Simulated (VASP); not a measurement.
# SnTe (Fm-3m) in VASP: a series of runs

Runs on SnTe. Level: PBE. Tasks: single point, relaxation of cell and atoms.

Everything below comes from runs of VASP 6.6.1. Logs are shortened: lines on timing, memory, paths and dates and some standing lists are left out, and cuts for length are marked.

### Step 1. The cell of the first run

The structure is cubic, space group Fm-3m (No. 225). Conventional cell: a = 6.300 Å, b = 6.300 Å, c = 6.300 Å, α = 90.00°, β = 90.00°, γ = 90.00°. Within 4.1 Å of Sn (site symmetry m-3m) lie 6 Te at 3.15 Å. Te (site symmetry m-3m) has 6 Sn at 3.15 Å within 4.1 Å.

### Step 2. Single point, PBE

INCAR

```
PREC = Accurate
ENCUT = 500
EDIFF = 1E-6
ISMEAR = 0
SIGMA = 0.1
LREAL = F
LASPH = T
NELM = 120
ALGO = Normal
ISIF = 2
LWAVE = F
LCHARG = F
GGA = PE
NBANDS = 17
GGA_COMPAT = F
```

KPOINTS

```
Automatic mesh
0
Gamma
  6 6 6
```

POSCAR

```
SnTe
1.0
    0.0000000000      3.1500000000      3.1500000000
    3.1500000000      0.0000000000      3.1500000000
    3.1500000000      3.1500000000      0.0000000000
Sn Te
1 1
Direct
    0.0000000000      0.0000000000      0.0000000000
    0.5000000000      0.5000000000      0.5000000000
```

Potentials or basis: VASP PAW PBE potentials, release 64 (Sn_d, Te).

The run is started by

```sh
$ cat potpaw_PBE.64/Sn_d/POTCAR potpaw_PBE.64/Te/POTCAR > POTCAR
$ mpirun -np 1 vasp_std > vasp.out
```

OUTCAR:

```text
PREC = Accurate
   ENCUT = 500
   EDIFF = 1E-6
   ISMEAR = 0
   LREAL = F
   LASPH = T
   NELM = 120
   ISIF = 2
   GGA = PE

 ion  position               nearest neighbor table
   1  0.000  0.000  0.000-   2 3.15   2 3.15   2 3.15   2 3.15   2 3.15   2 3.15
   2  0.500  0.500  0.500-   1 3.15   1 3.15   1 3.15   1 3.15   1 3.15   1 3.15

  LATTYP: Found a face centered cubic cell.
 ALAT       =     6.3000000000

  Lattice vectors:

 A1 = (   0.0000000000,   3.1500000000,   3.1500000000)
 A2 = (   3.1500000000,   0.0000000000,   3.1500000000)
 A3 = (   3.1500000000,   3.1500000000,   0.0000000000)

Analysis of symmetry for initial positions (statically):
=====================================================================
 Subroutine PRICEL returns:
 Original cell was already a primitive cell.

 Routine SETGRP: Setting up the symmetry group for a
 face centered cubic supercell.

 Subroutine GETGRP returns: Found 48 space group operations
 (whereof 48 operations were pure point group operations)
 out of a pool of 48 trial point group operations.

The static configuration has the point symmetry O_h .

Analysis of symmetry for dynamics (positions and initial velocities):
=====================================================================
 Subroutine PRICEL returns:
 Original cell was already a primitive cell.

 Routine SETGRP: Setting up the symmetry group for a
 face centered cubic supercell.

 Subroutine GETGRP returns: Found 48 space group operations
 (whereof 48 operations were pure point group operations)
 out of a pool of 48 trial point group operations.

The dynamic configuration has the point symmetry O_h .

 Subroutine INISYM returns: Found 48 space group operations
 (whereof 48 operations are pure point group operations),
 and found     1 'primitive' translations

----------------------------------------------------------------------------------------

                                     Primitive cell

  volume of cell :      62.5117

  direct lattice vectors                    reciprocal lattice vectors
     0.000000000  3.150000000  3.150000000    -0.158730159  0.158730159  0.158730159
     3.150000000  0.000000000  3.150000000     0.158730159 -0.158730159  0.158730159
     3.150000000  3.150000000  0.000000000     0.158730159  0.158730159 -0.158730159

[... 69 lines left out ...]
   LNONCOLLINEAR =      F non collinear calculations
   LSORBIT =      F    spin-orbit coupling
   LASPH  =      T    aspherical Exc in radial PAW
   ENCUT  =  500.0 eV  36.75 Ry    6.06 a.u.   8.12  8.12  8.12*2*pi/ulx,y,z
   NELM   =    120;   NELMIN=  2; NELMDL= -5     # of ELM steps
   EDIFF  = 0.1E-05   stopping-criterion for ELM
   LREAL  =      F    real-space projection
   EDIFFG = 0.1E-04   stopping-criterion for IOM
   NSW    =      0    number of steps for IOM
   IBRION =     -1    ionic relax: 0-MD 1-quasi-New 2-CG
   NFREE  =      0    steps in history (QN), initial steepest desc. (CG)
   ISIF   =      2    stress and relaxation
   ISYM   =      2    0-nonsym 1-usesym 2-fastsym
   POTIM  = 0.5000    time-step for ionic-motion
   TEBEG  =    0.0;   TEEND  =   0.0 temperature during run
   PSTRESS=    0.0 pullay stress
   NELECT =      20.0000    total number of electrons
   NUPDOWN=      -1.0000    fix difference up-down
   EMIN   =  10.00;   EMAX   =-10.00  energy-range for DOS
   EFERMI =   0.00;   METHOD = LEGACY
   ISMEAR =     0;   SIGMA  =   0.10  broadening in eV -4-tet -1-fermi 0-gaus
   EFERMI_NEDOS =   21; number of points for ismear=-14 and -15
   IALGO  =     38    algorithm
   IMIX   =      4    mixing-type and parameters
     AMIX     =   0.40;   BMIX     =  1.00
     AMIX_MAG =   1.60;   BMIX_MAG =  1.00
  volume/ion in A,a.u.               =      31.26       210.93
  Fermi-wavevector in a.u.,A,eV,Ry     =   1.119690  2.115906 17.057687  1.253705
  Thomas-Fermi vector in A             =   2.256330
   LORBIT       =      0    0 simple, 1 ext, 2 COOP (PROOUT), +10 PAW based schemes
   GGA     = PE    functional components
   LHFCALC =     F    Hartree Fock is set to
   AEXX    =    0.0000 exact exchange contribution
   IVDW    =     0    specifies the selected vdW correction
   LEPSILON=     F    determine dielectric tensor
   LRPA    =     F    only Hartree local field effects (RPA)
 non-spin polarized calculation
 Gauss-broadening in eV      SIGMA  =   0.10
  energy-cutoff  :      500.00
  volume of cell :       62.51
 maximum number of plane-waves:      1600
   NGX = 17   NGY = 17   NGZ = 17

 number of electron      20.0000011 magnetization

 Free energy of the ion-electron system (eV)
  ---------------------------------------------------
  ext. energy  EPLUGINS =         0.00000000
  ---------------------------------------------------
  free energy    TOTEN  =        -7.54241064 eV

  energy without entropy =       -7.54077791  energy(sigma->0) =       -7.54159428

 E-fermi :   7.0243     XC(G=0):  -9.5023

 val. band max:        6.9745766556   @ k =   0.5000   0.0000   0.0000
 cond. band min:       7.0739409892   @ k =   0.5000   0.0000   0.0000
 fundamental gap:      0.0993643336
 Fermi energy:         7.0242569760

 k-point     1 :       0.0000    0.0000    0.0000
  band No.  band energies     occupation
      1     -14.9498      2.00000
      2     -14.9498      2.00000
      3     -14.9435      2.00000
      4     -14.9435      2.00000
      5     -14.9435      2.00000
      6      -5.8453      2.00000
[... 297 lines left out ...]
      4     -14.9365      2.00000
      5     -14.9327      2.00000
      6      -4.1923      2.00000
[... 9 lines left out ...]
     16      17.0554      0.00000
     17      18.2026      0.00000

------------------------ aborting loop because EDIFF is reached ----------------------------------------

  FORCE on cell =-STRESS in cart. coord.  units (eV):
  Direction    XX          YY          ZZ          XY          YZ          ZX
  --------------------------------------------------------------------------------------
  -------------------------------------------------------------------------------------
  Total        0.8861136      0.8861136      0.8861136     -0.0000000     -0.0000000      0.0000000
  in kB       22.7111090     22.7111090     22.7111090     -0.0000000     -0.0000000      0.0000000
  external PRESSURE =      22.7111090 kB  Pullay stress =       0.0000000 kB

 VOLUME and BASIS-vectors are now :
 -----------------------------------------------------------------------------
  energy-cutoff  :      500.00
  volume of cell :       62.51
      direct lattice vectors                 reciprocal lattice vectors
     0.000000000  3.150000000  3.150000000    -0.158730159  0.158730159  0.158730159
     3.150000000  0.000000000  3.150000000     0.158730159 -0.158730159  0.158730159
     3.150000000  3.150000000  0.000000000     0.158730159  0.158730159 -0.158730159

 POSITION                                       TOTAL-FORCE (eV/Angst)
 -----------------------------------------------------------------------------------
      0.00000      0.00000      0.00000         0.000000     -0.000000      0.000000
      3.15000      3.15000      3.15000        -0.000000      0.000000     -0.000000
 -----------------------------------------------------------------------------------
    total drift:                                0.000000     -0.000000     -0.000000

  FREE ENERGIE OF THE ION-ELECTRON SYSTEM (eV)
  ---------------------------------------------------
  free  energy   TOTEN  =        -7.5424106415 eV

  energy  without entropy=       -7.5407779094  energy(sigma->0) =       -7.54159428
```

Wall time 16 s (1 thread of Intel Xeon 8481C, shared host); peak memory 0.18 GiB.

What came out:

| Quantity | Value |
| --- | --- |
| Free energy | -7.5424 eV |
| Pressure | 2.3 GPa |
| Band gap on the k mesh | 0.10 eV |

Levels at points of the mesh, in eV from the valence-band top:
```tsv
k point	band 8	band 9	band 10	band 11	band 12	band 13
(0.00, 0.00, 0.00)	-2.16	-2.16	-2.16	3.34	3.34	3.34
(0.50, 0.00, 0.00)	-1.82	-1.82	0.00	0.10	0.35	0.35
(0.50, 0.50, 0.00)	-5.59	-3.76	-3.76	2.16	4.92	4.92
```

Caveat: semilocal functionals underestimate gaps, and a narrow one can read as zero; spin-orbit coupling is left out, which moves the levels of the heavy elements.

### Step 3. Relaxation of cell and atoms, PBE

INCAR

```
  PREC = Accurate
  ENCUT = 500
  EDIFF = 1E-7
  ISMEAR = 0
  SIGMA = 0.01
  LREAL = False
  LASPH = True
  NELM = 120
  ALGO = Normal
  ISIF = 3
  LWAVE = False
  LCHARG = False
  GGA = PE
  IBRION = 2
  NSW = 100
  EDIFFG = -0.002
  GGA_COMPAT = False
  NELMIN = 4
```

KPOINTS

```
Automatic mesh
0
Gamma
  10 10 10
```

POSCAR is that of step 2.

Potentials or basis: VASP PAW PBE potentials, release 64 (Sn_d, Te).

The run is started by

```sh
$ cat potpaw_PBE.64/Sn_d/POTCAR potpaw_PBE.64/Te/POTCAR > POTCAR
$ mpirun -np 1 vasp_std > vasp.out
```

OUTCAR:

```text
PREC = Accurate
   ENCUT = 500
   EDIFF = 1E-7
   ISMEAR = 0
   LREAL = False
   LASPH = True
   NELM = 120
   ISIF = 3
   GGA = PE
   IBRION = 2
   NSW = 100
   EDIFFG = -0.002
   NELMIN = 4

 ion  position               nearest neighbor table
   1  0.000  0.000  0.000-   2 3.15   2 3.15   2 3.15   2 3.15   2 3.15   2 3.15
   2  0.500  0.500  0.500-   1 3.15   1 3.15   1 3.15   1 3.15   1 3.15   1 3.15

  LATTYP: Found a face centered cubic cell.
 ALAT       =     6.3000000000

  Lattice vectors:

 A1 = (   0.0000000000,   3.1500000000,   3.1500000000)
 A2 = (   3.1500000000,   0.0000000000,   3.1500000000)
 A3 = (   3.1500000000,   3.1500000000,   0.0000000000)

Analysis of symmetry for initial positions (statically):
=====================================================================
 Subroutine PRICEL returns:
 Original cell was already a primitive cell.

 Routine SETGRP: Setting up the symmetry group for a
 face centered cubic supercell.

 Subroutine GETGRP returns: Found 48 space group operations
 (whereof 48 operations were pure point group operations)
 out of a pool of 48 trial point group operations.

The static configuration has the point symmetry O_h .

Analysis of symmetry for dynamics (positions and initial velocities):
[... 170 lines left out ...]
  external PRESSURE =      23.0930090 kB  Pullay stress =       0.0000000 kB
[... 131 lines left out ...]
--------------------------------------- Ionic step        5  -------------------------------------------

 number of electron      19.9999988 magnetization

 Free energy of the ion-electron system (eV)
  ---------------------------------------------------
  ext. energy  EPLUGINS =         0.00000000
  ---------------------------------------------------
  free energy    TOTEN  =        -7.56445031 eV

  energy without entropy =       -7.56445025  energy(sigma->0) =       -7.56445028

 E-fermi :   6.3524     XC(G=0):  -9.2657

 val. band max:        6.3267208651   @ k =   0.5000   0.0000   0.0000
 cond. band min:       6.3780128780   @ k =   0.5000   0.0000   0.0000
 fundamental gap:      0.0512920130
 Fermi energy:         6.3523668240

 k-point     1 :       0.0000    0.0000    0.0000
  band No.  band energies     occupation
      1     -15.5548      2.00000
      2     -15.5548      2.00000
      3     -15.5517      2.00000
      4     -15.5517      2.00000
      5     -15.5517      2.00000
      6      -6.1013      2.00000
      7       1.4614      2.00000
      8       4.3272      2.00000
      9       4.3272      2.00000
     10       4.3272      2.00000
     11       9.5730      0.00000
     12       9.5730      0.00000
     13       9.5730      0.00000
     14      11.1757      0.00000
[... 377 lines left out ...]
      1     -15.5643      2.00000
      2     -15.5536      2.00000
      3     -15.5524      2.00000
      4     -15.5453      2.00000
      5     -15.5450      2.00000
      6      -5.0273      2.00000
      7      -0.4562      2.00000
      8       2.6044      2.00000
      9       3.1583      2.00000
     10       3.3244      2.00000
     11       9.2067      0.00000
     12      10.0044      0.00000
     13      10.1388      0.00000
     14      10.4355      0.00000

 [... further k-points ...]
[... 5 lines left out ...]
  --------------------------------------------------------------------------------------
  -------------------------------------------------------------------------------------
  Total        0.0012159      0.0012159      0.0012159      0.0000000     -0.0000000     -0.0000000
  in kB        0.0295869      0.0295869      0.0295869      0.0000000     -0.0000000     -0.0000000
  external PRESSURE =       0.0295869 kB  Pullay stress =       0.0000000 kB
[... 17 lines left out ...]
  FREE ENERGIE OF THE ION-ELECTRON SYSTEM (eV)
  ---------------------------------------------------
  free  energy   TOTEN  =        -7.5644503128 eV

  energy  without entropy=       -7.5644502500  energy(sigma->0) =       -7.56445028

 reached required accuracy - stopping structural energy minimisation
```

OSZICAR:

```text
N       E                     dE             d eps       ncg     rms          rms(c)
DAV:   1     0.120661538360E+03    0.12066E+03   -0.95611E+03  1316   0.161E+03
DAV:   2     0.267889680318E+01   -0.11798E+03   -0.11608E+03  1382   0.370E+02
DAV:   3    -0.731703088046E+01   -0.99959E+01   -0.98343E+01  1682   0.966E+01
[... 44 lines left out ...]
DAV:   2    -0.756446208564E+01    0.54168E-04   -0.90076E-05  1598   0.159E-01    0.200E-02
DAV:   3    -0.756444955502E+01    0.12531E-04   -0.40504E-05  1624   0.974E-02    0.415E-03
DAV:   4    -0.756444984036E+01   -0.28534E-06   -0.10327E-06  1346   0.109E-02    0.374E-03
DAV:   5    -0.756445028075E+01   -0.44040E-06   -0.16535E-07  1002   0.347E-03    0.734E-04
DAV:   6    -0.756445031279E+01   -0.32031E-07   -0.26331E-08   658   0.277E-03
   5 F= -.75644503E+01 E0= -.75644503E+01  d E =-.298942E-05
```

It took 2.6 min on 1 thread of Intel Xeon 8481C, shared host; peak memory 0.21 GiB.

What came out:

| Quantity | Value |
| --- | --- |
| Free energy | -7.5645 eV |
| Relaxed volume | 32.92 Å³/atom |
| Relaxed cell | a = 4.532 Å, b = 4.532 Å, c = 4.532 Å, α = 60.00°, β = 60.00°, γ = 60.00° |
| Space group after relaxing (to 0.1 Å) | Fm-3m (No. 225) |
| Energy gained by relaxing | 11.3 meV/atom |
| Ionic steps | 5 |
| Pressure after relaxing | 0.0 GPa |
| Band gap on the k mesh | 0.05 eV |

The path:
| step | energy change (eV) | largest force (eV/Å) | pressure (GPa) | volume (Å³) |
| --- | --- | --- | --- | --- |
| 1 | 0.0000 | 0.0000 | 2.31 | 62.51 |
| 2 | -0.0213 | 0.0000 | -0.49 | 66.68 |
| 3 | -0.0227 | 0.0000 | 0.01 | 65.81 |
| 4 | -0.0227 | 0.0000 | -0.02 | 65.88 |
| 5 | -0.0227 | 0.0000 | 0.00 | 65.84 |

Final structure:
```
CELL_PARAMETERS angstrom
0.00000 3.20494 3.20494
3.20494 0.00000 3.20494
3.20494 3.20494 0.00000
ATOMIC_POSITIONS crystal
Sn 0.00000 0.00000 0.00000
Te 0.50000 0.50000 0.50000
```

Caveat: semilocal functionals underestimate gaps, and a narrow one can read as zero; spin-orbit coupling is left out, which moves the levels of the heavy elements. A k mesh can miss the band edges.
